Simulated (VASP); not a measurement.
Input of a VASP 6.6.1 run:

The input INCAR:

```
  PREC = Accurate
  ENCUT = 500
  EDIFF = 1E-6
  ISMEAR = -1
  SIGMA = 0.05
  LREAL = False
  LASPH = True
  NELM = 120
  ALGO = Normal
  ISIF = 2
  LWAVE = False
  LCHARG = False
  GGA = PS
  NBANDS = 16
  GGA_COMPAT = False
```

The input KPOINTS:

```
Automatic mesh
0
Gamma
  5 5 5
```

The input POSCAR:

```
AgI
1.0
    0.0000000000      3.2269436867      3.2269436867
    3.2269436867      0.0000000000      3.2269436867
    3.2269436867      3.2269436867      0.0000000000
I Ag
1 1
Direct
    0.7500000000      0.7500000000      0.7500000000
    0.0000000000      0.0000000000      0.0000000000
```

Potentials or basis: VASP PAW PBE potentials, release 64 (I, Ag).

Command:

```sh
$ cat potpaw_PBE.64/I/POTCAR potpaw_PBE.64/Ag/POTCAR > POTCAR
$ mpirun -np 1 vasp_std > vasp.out
```

(1) Predict the band gap on the k mesh.

(2) Estimate the pressure.

## Answers

(1) 1.20 eV.

(2) 0.0 GPa.

Caveat: the PAW data sets were made with another functional, which shifts forces and pressure a little; spin-orbit coupling is left out, which moves the levels of the heavy elements.

The PBEsol single point behind this (2 atoms in its input) took 22 s of wall time on one MPI rank of Intel Xeon 8259CL. The host was shared with other jobs.
